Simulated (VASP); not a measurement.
# PtAuC6N6 (Fm-3m) in VASP: relaxation of cell and atoms with PBE

Aim: the relaxation of cell and atoms of PtAuC6N6 with PBE.

Everything below comes from runs of VASP 6.6.1. Logs are shortened: lines on timing, memory, paths and dates and some standing lists are left out, and cuts for length are marked.

## 1. The cell of the first run

Symmetry: Fm-3m, No. 225, cubic system. The conventional cell has a = 10.919 Å, b = 10.919 Å, c = 10.919 Å, α = 90.00°, β = 90.00°, γ = 90.00°. Pt (site symmetry m-3m) has 6 N at 2.03 Å within 2.7 Å. Within 1.6 Å of C (site symmetry 4mm) lie 1 N at 1.17 Å. Within 3.0 Å of Au (site symmetry m-3m) lie 6 C at 2.26 Å. N (site symmetry 4mm) has 1 C at 1.17 Å within 1.6 Å.

## 2. Relaxation of cell and atoms, PBE, collinear spin

The input, INCAR:

```
PREC     = Accurate       # precision mode
ENCUT    = 600            # plane-wave cutoff, eV
EDIFF    = 1E-6           # SCF threshold, eV
ISMEAR   = 0              # smearing method
SIGMA    = 0.1            # smearing width, eV
LREAL    = False          # projectors in reciprocal space
LASPH    = True           # aspherical terms in the spheres
NELM     = 150            # most SCF steps
ALGO     = Normal         # electronic algorithm
ISIF     = 3              # what is computed and relaxed
LWAVE    = False          # write WAVECAR
LCHARG   = False          # write CHGCAR
ISPIN    = 2              # spin polarisation
MAGMOM   = 0 0 0 0 0 0 0 0.35 0 0 0 0 0 0 # initial moments
LORBIT   = 11             # projections on sites
LMAXMIX  = 4              # l up to which the mixer works
GGA      = PE             # functional
IBRION   = 2              # ionic algorithm
NSW      = 100            # ionic steps
EDIFFG   = -0.01          # ionic threshold
KPAR     = 4
```

The input, KPOINTS:

```
regular mesh
0
Gamma
  6 6 6
```

The input, POSCAR:

```
PtAuC6N6
1.0
    0.0000000000      5.4593576078      5.4593576078
    5.4593576078      0.0000000000      5.4593576078
    5.4593576078      5.4593576078      0.0000000000
Pt C Au N
1 6 1 6
Direct
    0.5000000000      0.5000000000      0.5000000000
    0.7932470525      0.2067529475      0.2067529475
    0.2067529475      0.7932470525      0.2067529475
    0.2067529475      0.2067529475      0.7932470525
    0.2067529475      0.7932470525      0.7932470525
    0.7932470525      0.2067529475      0.7932470525
    0.7932470525      0.7932470525      0.2067529475
    0.0000000000      0.0000000000      0.0000000000
    0.6862202906      0.3137797094      0.3137797094
    0.3137797094      0.6862202906      0.3137797094
    0.3137797094      0.3137797094      0.6862202906
    0.3137797094      0.6862202906      0.6862202906
    0.6862202906      0.3137797094      0.6862202906
    0.6862202906      0.6862202906      0.3137797094
```

Potentials or basis: VASP PAW PBE potentials, release 64 (Pt, C, Au, N).

On the command line:

```
> cat potpaw_PBE.64/Pt/POTCAR potpaw_PBE.64/C/POTCAR potpaw_PBE.64/Au/POTCAR potpaw_PBE.64/N/POTCAR > POTCAR
> mpirun -np 4 vasp_std > vasp.out
```

OUTCAR:

```text
PREC = Accurate
   ENCUT = 600
   EDIFF = 1E-6
   ISMEAR = 0
   LREAL = False
   LASPH = True
   NELM = 150
   ISIF = 3
   ISPIN = 2
   LORBIT = 11
   GGA = PE
   IBRION = 2
   NSW = 100
   EDIFFG = -0.01

 ion  position               nearest neighbor table
   1  0.500  0.500  0.500-   9 2.03  10 2.03  11 2.03  12 2.03  13 2.03  14 2.03
   2  0.793  0.207  0.207-   9 1.17   8 2.26
   3  0.207  0.793  0.207-  10 1.17   8 2.26
   4  0.207  0.207  0.793-  11 1.17   8 2.26
   5  0.207  0.793  0.793-  12 1.17   8 2.26
   6  0.793  0.207  0.793-  13 1.17   8 2.26
   7  0.793  0.793  0.207-  14 1.17   8 2.26
   8  0.000  0.000  0.000-   2 2.26   3 2.26   4 2.26   5 2.26   6 2.26   7 2.26
   9  0.686  0.314  0.314-   2 1.17   1 2.03
  10  0.314  0.686  0.314-   3 1.17   1 2.03
  11  0.314  0.314  0.686-   4 1.17   1 2.03
  12  0.314  0.686  0.686-   5 1.17   1 2.03
  13  0.686  0.314  0.686-   6 1.17   1 2.03
  14  0.686  0.686  0.314-   7 1.17   1 2.03

  LATTYP: Found a face centered cubic cell.
 ALAT       =    10.9187152156

  Lattice vectors:

 A1 = (   0.0000000000,   5.4593576078,   5.4593576078)
 A2 = (   5.4593576078,   0.0000000000,   5.4593576078)
 A3 = (   5.4593576078,   5.4593576078,   0.0000000000)

Analysis of symmetry for initial positions (statically):
=====================================================================
 Subroutine PRICEL returns:
 Original cell was already a primitive cell.

 Routine SETGRP: Setting up the symmetry group for a
 face centered cubic supercell.

 Subroutine GETGRP returns: Found 48 space group operations
 (whereof 48 operations were pure point group operations)
 out of a pool of 48 trial point group operations.

The static configuration has the point symmetry O_h .

Analysis of symmetry for dynamics (positions and initial velocities):
=====================================================================
 Subroutine PRICEL returns:
 Original cell was already a primitive cell.

 Routine SETGRP: Setting up the symmetry group for a
 face centered cubic supercell.

 Subroutine GETGRP returns: Found 48 space group operations
 (whereof 48 operations were pure point group operations)
 out of a pool of 48 trial point group operations.

The dynamic configuration has the point symmetry O_h .

Analysis of structural, dynamic, and magnetic symmetry:
=====================================================================
 Subroutine PRICEL returns:
 Original cell was already a primitive cell.

 Routine SETGRP: Setting up the symmetry group for a
 face centered cubic supercell.

[... 167 lines left out ...]
  free energy    TOTEN  =      -103.30843607 eV

  energy without entropy =     -103.28580953  energy(sigma->0) =     -103.29712280

------------------------ aborting loop because EDIFF is reached ----------------------------------------

  FORCE on cell =-STRESS in cart. coord.  units (eV):
  Direction    XX          YY          ZZ          XY          YZ          ZX
  --------------------------------------------------------------------------------------
  -------------------------------------------------------------------------------------
  Total        0.5845759      0.5845759      0.5845759     -0.0000000      0.0000000      0.0000000
  in kB        2.8780404      2.8780404      2.8780404     -0.0000000      0.0000000      0.0000000
  external PRESSURE =       2.8780404 kB  Pullay stress =       0.0000000 kB
[... 125 lines left out ...]
  FREE ENERGIE OF THE ION-ELECTRON SYSTEM (eV)
  ---------------------------------------------------
  free  energy   TOTEN  =      -103.3110830245 eV

  energy  without entropy=     -103.2883701744  energy(sigma->0) =     -103.29972660

[... ionic steps 4 to 7 ...]

--------------------------------------- Ionic step        8  -------------------------------------------

 number of electron      74.9999999 magnetization       0.9749196

------------------------ aborting loop because EDIFF is reached ----------------------------------------
[... 91 lines left out ...]
--------------------------------------- Ionic step       10  -------------------------------------------

 number of electron      74.9999999 magnetization       0.9747772

 Free energy of the ion-electron system (eV)
  ---------------------------------------------------
  ext. energy  EPLUGINS =         0.00000000
  ---------------------------------------------------
  free energy    TOTEN  =      -103.31260263 eV

  energy without entropy =     -103.29058950  energy(sigma->0) =     -103.30159607

 E-fermi :  -0.4497     XC(G=0):  -6.5418

 val. band max:       -0.4657506676   @ k =  -0.3333   0.5000   0.1667
 cond. band min:      -0.4374190738   @ k =  -0.3333   0.3333   0.1667
 fundamental gap:      0.0283315938
 Fermi energy:        -0.4497009456

 spin component 1

 k-point     1 :       0.0000    0.0000    0.0000
  band No.  band energies     occupation
      1     -19.4212      1.00000
      2     -19.1291      1.00000
      3     -19.1291      1.00000
      4     -19.1146      1.00000
      5     -19.1146      1.00000
      6     -19.1146      1.00000
[... 757 lines left out ...]
     44       3.0070      0.00000
     45       3.0259      0.00000
 Fermi energy:        -0.4497009456

 spin component 2

 k-point     1 :       0.0000    0.0000    0.0000
  band No.  band energies     occupation
      1     -19.3993      1.00000
      2     -19.1045      1.00000
      3     -19.1045      1.00000
      4     -19.0890      1.00000
      5     -19.0890      1.00000
      6     -19.0890      1.00000
[... 798 lines left out ...]
  FREE ENERGIE OF THE ION-ELECTRON SYSTEM (eV)
  ---------------------------------------------------
  free  energy   TOTEN  =      -103.3126026287 eV

  energy  without entropy=     -103.2905895026  energy(sigma->0) =     -103.30159607

 reached required accuracy - stopping structural energy minimisation

 total charge

# of ion       s       p       d       tot
------------------------------------------
    1        0.641   0.942   7.857   9.440
    2        0.967   1.554   0.000   2.521
    3        0.967   1.554   0.000   2.521
    4        0.967   1.554   0.000   2.521
    5        0.967   1.554   0.000   2.521
    6        0.967   1.554   0.000   2.521
    7        0.967   1.554   0.000   2.521
    8        0.489   0.504   8.563   9.557
    9        1.291   2.597   0.000   3.889
   10        1.291   2.597   0.000   3.889
   11        1.291   2.597   0.000   3.889
   12        1.291   2.597   0.000   3.889
   13        1.291   2.597   0.000   3.889
   14        1.291   2.597   0.000   3.889
--------------------------------------------------
tot         14.678  26.354  16.420  57.452

 magnetization (x)

# of ion       s       p       d       tot
------------------------------------------
    1        0.003   0.006  -0.027  -0.018
    2        0.028   0.041   0.000   0.068
    3        0.028   0.041   0.000   0.068
    4        0.028   0.041   0.000   0.068
    5        0.028   0.041   0.000   0.068
    6        0.028   0.041   0.000   0.068
    7        0.028   0.041   0.000   0.068
    8       -0.004  -0.006   0.463   0.452
    9        0.002  -0.007   0.000  -0.005
   10        0.002  -0.007   0.000  -0.005
   11        0.002  -0.007   0.000  -0.005
   12        0.002  -0.007   0.000  -0.005
   13        0.002  -0.007   0.000  -0.005
   14        0.002  -0.007   0.000  -0.005
--------------------------------------------------
tot          0.178   0.200   0.437   0.815
```

OSZICAR:

```text
N       E                     dE             d eps       ncg     rms          rms(c)
DAV:   1     0.564419502357E+03    0.56442E+03   -0.36371E+04  2880   0.157E+03
DAV:   2    -0.518249728562E+02   -0.61624E+03   -0.60354E+03  3717   0.329E+02
[... 88 lines left out ...]
DAV:   1    -0.103313244081E+03   -0.22067E-02   -0.69512E-02  2880   0.162E+00    0.219E-01
DAV:   2    -0.103312677740E+03    0.56634E-03   -0.43598E-03  3005   0.460E-01    0.174E-01
DAV:   3    -0.103312640993E+03    0.36747E-04   -0.97784E-04  3256   0.140E-01    0.139E-01
DAV:   4    -0.103312609871E+03    0.31122E-04   -0.16296E-04  3481   0.654E-02    0.551E-02
DAV:   5    -0.103312602228E+03    0.76424E-05   -0.26143E-05  3296   0.214E-02    0.328E-02
DAV:   6    -0.103312602629E+03   -0.40048E-06   -0.49336E-06  3036   0.114E-02
  10 F= -.10331260E+03 E0= -.10330160E+03  d E =-.976382E-05  mag=     0.9749
```

It took 15 min on 4 MPI ranks of Intel Xeon 6975P-C (Granite Rapids), shared host; peak memory 1.2 GiB.

What came out:

```yaml
Free_energy: -103.3126 eV
Relaxed_volume: 23.28 Å³/atom
Relaxed_cell: a = 7.725 Å, b = 7.725 Å, c = 7.725 Å, α = 60.00°, β = 60.00°, γ = 60.00°
Space_group_after_relaxing_to_0.1_Å: Fm-3m (No. 225)
Energy_gained_by_relaxing: 0.3 meV/atom
Ionic_steps: 10
Pressure_after_relaxing: 0.0 GPa
Band_gap_on_the_k_mesh: zero (filled and empty bands overlap)
Net_moment: 0.97 μB per cell
Site_moments: Pt -0.02; C +0.07; Au +0.45; N -0.01 μB
Valence_electrons_inside_the_program's_atomic_spheres: Pt 9.44; C 2.52; Au 9.56; N 3.89
```

The path:
```
step  energy change (eV)  largest force (eV/Å)  pressure (GPa)  volume (Å³)
   1              0.0000                0.3578            0.29       325.43
   2              0.2825                3.0953           -3.06       327.40
   3             -0.0026                0.0495           -0.02       325.59
   4             -0.0026                0.0433           -0.02       325.59
   5             -0.0033                0.0337            0.02       325.50
   6             -0.0039                0.0114            0.10       325.26
   7             -0.0041                0.0254            0.01       326.03
   8             -0.0042                0.0198            0.02       325.91
   9             -0.0026                0.2376           -0.29       326.45
  10             -0.0042                0.0011            0.00       325.95
```

Final structure:
```cif
data_structure
_symmetry_space_group_name_H-M 'P 1'
_symmetry_Int_Tables_number 1
_cell_length_a 7.7248
_cell_length_b 7.7248
_cell_length_c 7.7248
_cell_angle_alpha 60.000
_cell_angle_beta 60.000
_cell_angle_gamma 60.000
_cell_volume 325.95
loop_
_atom_site_label
_atom_site_type_symbol
_atom_site_fract_x
_atom_site_fract_y
_atom_site_fract_z
_atom_site_occupancy
Pt1 Pt 0.50000 0.50000 0.50000 1
C1 C 0.79272 0.20728 0.20728 1
C2 C 0.20728 0.79272 0.20728 1
C3 C 0.20728 0.20728 0.79272 1
C4 C 0.20728 0.79272 0.79272 1
C5 C 0.79272 0.20728 0.79272 1
C6 C 0.79272 0.79272 0.20728 1
Au1 Au 0.00000 0.00000 0.00000 1
N1 N 0.68550 0.31450 0.31450 1
N2 N 0.31450 0.68550 0.31450 1
N3 N 0.31450 0.31450 0.68550 1
N4 N 0.31450 0.68550 0.68550 1
N5 N 0.68550 0.31450 0.68550 1
N6 N 0.68550 0.68550 0.31450 1
```

Caveat: a moment this small can come from the mesh or the smearing; spin-orbit coupling is left out, which moves the levels of the heavy elements.

The gap in the log of VASP goes by the Fermi energy; the results here count the filled bands.